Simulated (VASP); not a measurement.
# MoS2 (R3m) in VASP: further runs

MoS2 is run at these levels: PBEsol; tasks: single point, relaxation of cell and atoms.

Program: VASP 6.6.1. These are calculated values, not measurements. Logs are shortened: lines on timing, memory, paths and dates and some standing lists are left out, and cuts for length are marked.

## 1. The cell of the first run

Symmetry: R3m, No. 160, trigonal system. Conventional cell: a = 3.143 Å, b = 3.143 Å, c = 18.697 Å, α = 90.00°, β = 90.00°, γ = 120.00°. Within 3.2 Å of Mo (site symmetry 3m) lie 6 S at 2.39 Å and 6 Mo at 3.14 Å. S (site symmetry 3m) has 3 Mo at 2.39 Å and 7 S at 3.12 to 3.14 Å within 3.2 Å. S (site symmetry 3m) has 3 Mo at 2.39 Å and 7 S at 3.12 to 3.14 Å within 3.2 Å.

## 2. Single point, PBEsol

Input file INCAR:

```
PREC     = Accurate       # precision mode
ENCUT    = 520            # plane-wave cutoff, eV
EDIFF    = 1E-7           # SCF threshold, eV
ISMEAR   = 0              # smearing method
SIGMA    = 0.1            # smearing width, eV
LREAL    = False          # projectors in reciprocal space
LASPH    = True           # aspherical terms in the spheres
NELM     = 80             # most SCF steps
ALGO     = Normal         # electronic algorithm
ISIF     = 2              # what is computed and relaxed
LWAVE    = False          # write WAVECAR
LCHARG   = False          # write CHGCAR
GGA      = PS             # functional
NBANDS   = 20             # bands
```

Input file KPOINTS:

```
regular mesh
0
Gamma
  9 9 9
```

Input file POSCAR:

```
MoS2
1.0
    1.5717017814      0.9074224466      6.2322442292
   -1.5717017814      0.9074224466      6.2322442292
    0.0000000000     -1.8148448931      6.2322442292
Mo S
1 2
Direct
    0.0000021987      0.0000021987      0.0000021987
    0.7499885672      0.7499885672      0.7499885672
    0.5833092341      0.5833092341      0.5833092341
```

Potentials or basis: VASP PAW PBE potentials, release 64 (Mo_sv, S).

Started as:

```sh
$ cat potpaw_PBE.64/Mo_sv/POTCAR potpaw_PBE.64/S/POTCAR > POTCAR
$ mpirun -np 1 vasp_std > vasp.out
```

OUTCAR:

```text
PREC = Accurate
   ENCUT = 520
   EDIFF = 1E-7
   ISMEAR = 0
   LREAL = False
   LASPH = True
   NELM = 80
   ISIF = 2
   GGA = PS

 ion  position               nearest neighbor table
   1  0.000  0.000  0.000-   2 2.39   2 2.39   2 2.39   3 2.39   3 2.39   3 2.39
   2  0.750  0.750  0.750-   1 2.39   1 2.39   1 2.39
   3  0.583  0.583  0.583-   1 2.39   1 2.39   1 2.39

  LATTYP: Found a trigonal (rhomboedric) cell.
 ALAT       =     6.4911116243
 COS(alpha) =     0.8827447947

  Lattice vectors:

 A1 = (   1.5717017814,   0.9074224466,   6.2322442292)
 A2 = (  -1.5717017814,   0.9074224466,   6.2322442292)
 A3 = (   0.0000000000,  -1.8148448931,   6.2322442292)

Analysis of symmetry for initial positions (statically):
=====================================================================
 Subroutine PRICEL returns:
 Original cell was already a primitive cell.

 Routine SETGRP: Setting up the symmetry group for a
 trigonal (rhombohedral) supercell.

 Subroutine GETGRP returns: Found  6 space group operations
 (whereof  6 operations were pure point group operations)
 out of a pool of 12 trial point group operations.

The static configuration has the point symmetry C_3v.

Analysis of symmetry for dynamics (positions and initial velocities):
=====================================================================
 Subroutine PRICEL returns:
 Original cell was already a primitive cell.

 Routine SETGRP: Setting up the symmetry group for a
 trigonal (rhombohedral) supercell.

 Subroutine GETGRP returns: Found  6 space group operations
 (whereof  6 operations were pure point group operations)
 out of a pool of 12 trial point group operations.

The dynamic configuration has the point symmetry C_3v.

 Subroutine INISYM returns: Found  6 space group operations
 (whereof  6 operations are pure point group operations),
 and found     1 'primitive' translations

----------------------------------------------------------------------------------------

                                     Primitive cell

  volume of cell :      53.3305

  direct lattice vectors                    reciprocal lattice vectors
     1.571701781  0.907422447  6.232244229     0.318126508  0.183670425  0.053485281
[... 83 lines left out ...]
   LNONCOLLINEAR =      F non collinear calculations
   LSORBIT =      F    spin-orbit coupling
   LASPH  =      T    aspherical Exc in radial PAW
   ENCUT  =  520.0 eV  38.22 Ry    6.18 a.u.  12.07 12.07 12.07*2*pi/ulx,y,z
   NELM   =     80;   NELMIN=  2; NELMDL= -5     # of ELM steps
   EDIFF  = 0.1E-06   stopping-criterion for ELM
   LREAL  =      F    real-space projection
   EDIFFG = 0.1E-05   stopping-criterion for IOM
   NSW    =      0    number of steps for IOM
   IBRION =     -1    ionic relax: 0-MD 1-quasi-New 2-CG
   NFREE  =      0    steps in history (QN), initial steepest desc. (CG)
   ISIF   =      2    stress and relaxation
   ISYM   =      2    0-nonsym 1-usesym 2-fastsym
   POTIM  = 0.5000    time-step for ionic-motion
   TEBEG  =    0.0;   TEEND  =   0.0 temperature during run
   PSTRESS=    0.0 pullay stress
   NELECT =      26.0000    total number of electrons
   NUPDOWN=      -1.0000    fix difference up-down
   EMIN   =  10.00;   EMAX   =-10.00  energy-range for DOS
   EFERMI =   0.00;   METHOD = LEGACY
   ISMEAR =     0;   SIGMA  =   0.10  broadening in eV -4-tet -1-fermi 0-gaus
   EFERMI_NEDOS =   21; number of points for ismear=-14 and -15
   IALGO  =     38    algorithm
   IMIX   =      4    mixing-type and parameters
     AMIX     =   0.40;   BMIX     =  1.00
     AMIX_MAG =   1.60;   BMIX_MAG =  1.00
  volume/ion in A,a.u.               =      17.78       119.96
  Fermi-wavevector in a.u.,A,eV,Ry     =   1.288470  2.434854 22.587763  1.660154
  Thomas-Fermi vector in A             =   2.420421
   LORBIT       =      0    0 simple, 1 ext, 2 COOP (PROOUT), +10 PAW based schemes
   GGA     = PS    functional components
   LHFCALC =     F    Hartree Fock is set to
   AEXX    =    0.0000 exact exchange contribution
   IVDW    =     0    specifies the selected vdW correction
   LEPSILON=     F    determine dielectric tensor
   LRPA    =     F    only Hartree local field effects (RPA)
 non-spin polarized calculation
 Gauss-broadening in eV      SIGMA  =   0.10
  energy-cutoff  :      520.00
  volume of cell :       53.33
 maximum number of plane-waves:      1451
   NGX = 25   NGY = 25   NGZ = 25

 number of electron      25.9999999 magnetization

 Free energy of the ion-electron system (eV)
  ---------------------------------------------------
  ext. energy  EPLUGINS =         0.00000000
  ---------------------------------------------------
  free energy    TOTEN  =       -23.45001612 eV

  energy without entropy =      -23.45001612  energy(sigma->0) =      -23.45001612

 E-fermi :   7.8852     XC(G=0): -10.9819

 val. band max:        7.4022447559   @ k =   0.4444   0.4444   0.4444
 cond. band min:       8.4774246284   @ k =  -0.2222   0.1111   0.0000
 fundamental gap:      1.0751798725
 Fermi energy:         7.8851702808

 k-point     1 :       0.0000    0.0000    0.0000
  band No.  band energies     occupation
      1     -53.9210      2.00000
      2     -28.1328      2.00000
      3     -27.8705      2.00000
      4     -27.8705      2.00000
      5      -7.5726      2.00000
      6      -5.9054      2.00000
[... 541 lines left out ...]
     19      14.4604      0.00000
     20      15.5593      0.00000

 [... further k-points ...]

------------------------ aborting loop because EDIFF is reached ----------------------------------------

  FORCE on cell =-STRESS in cart. coord.  units (eV):
  Direction    XX          YY          ZZ          XY          YZ          ZX
  --------------------------------------------------------------------------------------
  -------------------------------------------------------------------------------------
  Total       -0.0026771     -0.0026771      0.0136941      0.0000000      0.0000000      0.0000000
  in kB       -0.0804276     -0.0804276      0.4114027      0.0000000      0.0000000      0.0000000
  external PRESSURE =       0.0835158 kB  Pullay stress =       0.0000000 kB

 VOLUME and BASIS-vectors are now :
 -----------------------------------------------------------------------------
  energy-cutoff  :      520.00
  volume of cell :       53.33
      direct lattice vectors                 reciprocal lattice vectors
     1.571701781  0.907422447  6.232244229     0.318126508  0.183670425  0.053485281
    -1.571701781  0.907422447  6.232244229    -0.318126508  0.183670425  0.053485281
     0.000000000 -1.814844893  6.232244229     0.000000000 -0.367340851  0.053485281

 POSITION                                       TOTAL-FORCE (eV/Angst)
 -----------------------------------------------------------------------------------
      0.00000      0.00000      0.00004         0.000000     -0.000000     -0.001669
      0.00000      0.00000     14.02234         0.000000     -0.000000     -0.007892
      0.00000      0.00000     10.90598         0.000000      0.000000      0.009561
 -----------------------------------------------------------------------------------
    total drift:                                0.000000      0.000000     -0.000004

  FREE ENERGIE OF THE ION-ELECTRON SYSTEM (eV)
  ---------------------------------------------------
  free  energy   TOTEN  =       -23.4500161156 eV

  energy  without entropy=      -23.4500161156  energy(sigma->0) =      -23.45001612
```

stdout:

```text
POSCAR found type information on POSCAR MoS
 POSCAR found :  2 types and       3 ions
 scaLAPACK will be used
 -----------------------------------------------------------------------------
|                                                                             |
|                                                                             |
|     You enforced a specific xc type in the INCAR file but a different       |
|     I HOPE YOU KNOW WHAT YOU ARE DOING!                                     |
|                                                                             |
 -----------------------------------------------------------------------------

 LDA part: xc-table for (Slater+PW92), standard interpolation
 POSCAR, INCAR and KPOINTS ok, starting setup
 FFT: planning ... GRIDC
 FFT: planning ... GRID_SOFT
 FFT: planning ... GRID
 WAVECAR not read
 entering main loop
```

Wall time 3.2 min (1 thread of AMD EPYC 9R45 (Zen 5), shared host); peak memory 0.32 GiB.

What came out:

```yaml
Free_energy: -23.4500 eV
Pressure: 0.0 GPa
Largest_force: 0.010 eV/Å
Band_gap_on_the_k_mesh: 1.08 eV (least direct gap 1.80 eV)
```

Forces on the atoms (eV/Å):
```
Mo   0.000  0.000 -0.002
S    0.000  0.000 -0.008
S    0.000  0.000  0.010
```

Levels at points of the mesh, in eV from the valence-band top:
| k point | band 9 | band 10 | band 11 | band 12 | band 13 | band 14 | band 15 | band 16 | band 17 | band 18 |
| --- | --- | --- | --- | --- | --- | --- | --- | --- | --- | --- |
| (0.00, 0.00, 0.00) | -3.24 | -2.11 | -2.11 | -1.28 | -1.18 | 2.21 | 2.21 | 2.59 | 2.59 | 5.65 |

Caveat: the PAW data sets were made with another functional, which shifts forces and pressure a little. A k mesh can miss the band edges.

## 3. Single point, PBEsol

This run uses another cell than the first one, of 17.92 Å³/atom.

Input file INCAR:

```
SYSTEM = MoS2
PREC     = Accurate       ! precision mode
ENCUT    = 520            ! plane-wave cutoff, eV
EDIFF    = 1E-7           ! SCF threshold, eV
ISMEAR   = 0              ! smearing method
SIGMA    = 0.02           ! smearing width, eV
LREAL    = .FALSE.        ! projectors in reciprocal space
LASPH    = .TRUE.         ! aspherical terms in the spheres
NELM     = 100            ! most SCF steps
ALGO     = Normal         ! electronic algorithm
ISIF     = 2              ! what is computed and relaxed
LWAVE    = .FALSE.        ! write WAVECAR
LCHARG   = .TRUE.         ! write CHGCAR
GGA      = PS             ! functional
LELF     = .TRUE.         ! ELF
LVHAR    = .TRUE.       
NBANDS   = 20             ! bands
```

Input file KPOINTS:

```
Automatic mesh
0
G
  12 12 12
  0 0 0
```

Input file POSCAR:

```
MoS2
1.0
    1.5715644348      0.9073431495      6.2840358041
   -1.5715644348      0.9073431495      6.2840358041
    0.0000000000     -1.8146862989      6.2840358041
Mo S
1 2
Direct
   -0.0000015115     -0.0000015115     -0.0000015115
    0.7493012441      0.7493012441      0.7493012441
    0.5840002674      0.5840002674      0.5840002674
```

Potentials or basis: VASP PAW PBE potentials, release 64 (Mo_sv, S).

Started as:

```sh
$ cat potpaw_PBE.64/Mo_sv/POTCAR potpaw_PBE.64/S/POTCAR > POTCAR
$ mpirun -np 1 vasp_std > vasp.out
```

Run time: 10 min. Hardware: 1 thread of AMD EPYC 9R45 (Zen 5), shared host; peak memory 0.42 GiB.

It converged, with:

```
Free energy            : -23.4504 eV
Pressure               : 0.0 GPa
Band gap on the k mesh : 1.02 eV (least direct gap 1.80 eV)
```

Levels at points of the mesh, in eV from the valence-band top:
```csv
k point,band 11,band 12,band 13,band 14,band 15,band 16
"(0.00, 0.00, 0.00)",-2.08,-1.32,-1.15,2.24,2.24,2.60
"(0.50, 0.00, 0.00)",-2.31,-1.43,-1.37,1.81,2.21,3.58
"(0.50, 0.50, 0.00)",-2.82,-1.58,-1.20,1.78,2.34,3.14
"(0.50, 0.50, 0.50)",-2.06,-2.06,0.00,2.31,2.31,2.50
```

Caveat: the PAW data sets were made with another functional, which shifts forces and pressure a little. A k mesh can miss the band edges.

## 4. Relaxation of cell and atoms, PBEsol

This run uses another cell than the first one, of 17.68 Å³/atom.

Input file INCAR:

```
SYSTEM = MoS2
PREC = Accurate
ENCUT = 600
EDIFF = 1E-6
ISMEAR = 0
SIGMA = 0.1
LREAL = .False.
LASPH = .True.
NELM = 80
ALGO = Normal
ISIF = 3
LWAVE = .False.
LCHARG = .False.
GGA = PS
IBRION = 2
NSW = 100
EDIFFG = -0.05
```

Input file KPOINTS:

```
regular mesh
0
Gamma
  9 9 9
  0 0 0
```

Input file POSCAR:

```
MoS2
1.0
    1.5815003568      0.9130796567      6.1233300000
   -1.5815003568      0.9130796567      6.1233300000
    0.0000000000     -1.8261593134      6.1233300000
Mo S
1 2
Direct
    0.0000000000      0.0000000000      0.0000000000
    0.7484000000      0.7484000000      0.7484000000
    0.5849000000      0.5849000000      0.5849000000
```

Potentials or basis: VASP PAW PBE potentials, release 64 (Mo_sv, S).

Started as:

```sh
$ cat potpaw_PBE.64/Mo_sv/POTCAR potpaw_PBE.64/S/POTCAR > POTCAR
$ mpirun -np 1 vasp_std > vasp.out
```

OUTCAR:

```text
SYSTEM = MoS2
   PREC = Accurate
   ENCUT = 600
   EDIFF = 1E-6
   ISMEAR = 0
   LREAL = .False.
   LASPH = .True.
   NELM = 80
   ISIF = 3
   GGA = PS
   IBRION = 2
   NSW = 100
   EDIFFG = -0.05

 ion  position               nearest neighbor table
   1  0.000  0.000  0.000-   2 2.36   2 2.36   2 2.36   3 2.36   3 2.36   3 2.36
   2  0.748  0.748  0.748-   1 2.36   1 2.36   1 2.36
   3  0.585  0.585  0.585-   1 2.36   1 2.36   1 2.36

  LATTYP: Found a trigonal (rhomboedric) cell.
 ALAT       =     6.3898378796
 COS(alpha) =     0.8774851014

  Lattice vectors:

 A1 = (   1.5815003568,   0.9130796567,   6.1233300000)
 A2 = (  -1.5815003568,   0.9130796567,   6.1233300000)
 A3 = (   0.0000000000,  -1.8261593134,   6.1233300000)

Analysis of symmetry for initial positions (statically):
[... 332 lines left out ...]

  energy without entropy =      -23.45076517  energy(sigma->0) =      -23.45076517

 E-fermi :   7.9194     XC(G=0): -10.9615

 val. band max:        7.3407487402   @ k =   0.4444   0.4444   0.4444
 cond. band min:       8.4428421661   @ k =  -0.2222   0.1111  -0.0000
 fundamental gap:      1.1020934260
 Fermi energy:         7.9193684893

 k-point     1 :       0.0000    0.0000    0.0000
  band No.  band energies     occupation
      1     -53.9488      2.00000
      2     -28.1634      2.00000
      3     -27.8964      2.00000
      4     -27.8964      2.00000
      5      -7.6051      2.00000
      6      -5.9561      2.00000
[... 457 lines left out ...]
      4     -27.9935      2.00000
      5      -5.5185      2.00000
      6      -5.3863      2.00000
[... 9 lines left out ...]
     16      10.4974      0.00000
     17      11.3663      0.00000

 [... further k-points ...]

------------------------ aborting loop because EDIFF is reached ----------------------------------------

  FORCE on cell =-STRESS in cart. coord.  units (eV):
  Direction    XX          YY          ZZ          XY          YZ          ZX
  --------------------------------------------------------------------------------------
  -------------------------------------------------------------------------------------
  Total        0.0927219      0.0927219     -0.0294604      0.0000000      0.0000000      0.0000000
  in kB        2.7790860      2.7790860     -0.8829939      0.0000000      0.0000000      0.0000000
  external PRESSURE =       1.5583927 kB  Pullay stress =       0.0000000 kB
[... 18 lines left out ...]
  FREE ENERGIE OF THE ION-ELECTRON SYSTEM (eV)
  ---------------------------------------------------
  free  energy   TOTEN  =       -23.4507651694 eV

  energy  without entropy=      -23.4507651694  energy(sigma->0) =      -23.45076517

 reached required accuracy - stopping structural energy minimisation
```

OSZICAR:

```text
N       E                     dE             d eps       ncg     rms          rms(c)
DAV:   1     0.205596023155E+03    0.20560E+03   -0.14783E+04  2890   0.161E+03
[... 46 lines left out ...]
DAV:   1    -0.235270421772E+02   -0.84121E-01   -0.27078E+00  2890   0.156E+01    0.288E+00
DAV:   2    -0.234640291090E+02    0.63013E-01   -0.18597E-01  2890   0.380E+00    0.624E-01
DAV:   3    -0.234525848327E+02    0.11444E-01   -0.46851E-02  3469   0.127E+00    0.433E-01
DAV:   4    -0.234511153566E+02    0.14695E-02   -0.11008E-02  3174   0.800E-01    0.338E-01
DAV:   5    -0.234507815027E+02    0.33385E-03   -0.11270E-03  3095   0.226E-01    0.199E-01
DAV:   6    -0.234507663071E+02    0.15196E-04   -0.30171E-04  3277   0.102E-01    0.412E-02
DAV:   7    -0.234507645060E+02    0.18011E-05   -0.30185E-05  3405   0.387E-02    0.155E-02
DAV:   8    -0.234507651694E+02   -0.66343E-06   -0.43964E-06  2997   0.139E-02
   5 F= -.23450765E+02 E0= -.23450765E+02  d E =-.784419E-02
```

It took 14 min on 1 thread of AMD EPYC 9R45 (Zen 5), shared host; peak memory 0.43 GiB.

What came out:

| Quantity | Value |
| --- | --- |
| Free energy | -23.4508 eV |
| Relaxed volume | 17.82 Å³/atom |
| Relaxed cell | a = 6.519 Å, b = 6.519 Å, c = 6.519 Å, α = 27.87°, β = 27.87°, γ = 27.87° |
| Space group after relaxing (to 0.1 Å) | R3m (No. 160) |
| Energy gained by relaxing | 17.6 meV/atom |
| Ionic steps | 5 |
| Pressure after relaxing | 0.2 GPa |
| Largest force after relaxing | 0.014 eV/Å |
| Band gap on the k mesh | 1.10 eV (least direct gap 1.81 eV) |

Forces on the atoms (eV/Å):
```
Mo   0.000  0.000  0.000
S    0.000  0.000 -0.013
S    0.000  0.000  0.014
```

Step by step:
| step | energy change (eV) | largest force (eV/Å) | pressure (GPa) | volume (Å³) |
| --- | --- | --- | --- | --- |
| 1 | 0.0000 | 1.0122 | 4.21 | 53.05 |
| 2 | 0.0978 | 1.4494 | -9.95 | 56.67 |
| 3 | -0.0449 | 0.0225 | -1.58 | 54.31 |
| 4 | -0.0450 | 0.0541 | -1.39 | 54.27 |
| 5 | -0.0528 | 0.0136 | 0.16 | 53.46 |

Final structure:
```yaml
crystal:
  lattice:
    - [1.56983, 0.90634, 6.26172]
    - [-1.56983, 0.90634, 6.26172]
    - [0.00000, -1.81269, 6.26172]
  atoms:
    - { symbol: Mo, position: [0.00000, 0.00000, 0.00000] }
    - { symbol: S, position: [0.74969, 0.74969, 0.74969] }
    - { symbol: S, position: [0.58361, 0.58361, 0.58361] }
```

Caveat: the PAW data sets were made with another functional, which shifts forces and pressure a little. Zero-point motion and thermal expansion aren't in these numbers.

## 5. Summary

| task | cell | k mesh | cutoff (eV) | smearing | gap on the mesh (eV) | pressure (GPa) | largest force (eV/Å) |
| --- | --- | --- | --- | --- | --- | --- | --- |
| single point | a = 6.491 Å, angles 28.0°, 3 atoms, atomic positions A | 9 × 9 × 9 | 520 | gaussian 0.1 eV | 1.08 | 0.0 | 0.01 |
| single point | a = 6.541 Å, angles 27.8°, 3 atoms, atomic positions B | 12 × 12 × 12 | 520 | gaussian 0.02 eV | 1.02 | 0.0 | - |
| relaxation of cell and atoms | relaxed from a = 6.390 Å, angles 28.7°, 3 atoms, atomic positions C | 9 × 9 × 9 | 600 | gaussian 0.1 eV | 1.10 | 0.2 | 0.01 |

Alike in all rows: level PBEsol; potentials or basis VASP PAW PBE potentials, release 64 (Mo_sv, S); no spin polarisation.

Caveats: the PAW data sets were made with another functional, which shifts forces and pressure a little.

Absolute energies hang on the potentials; compare differences alone.
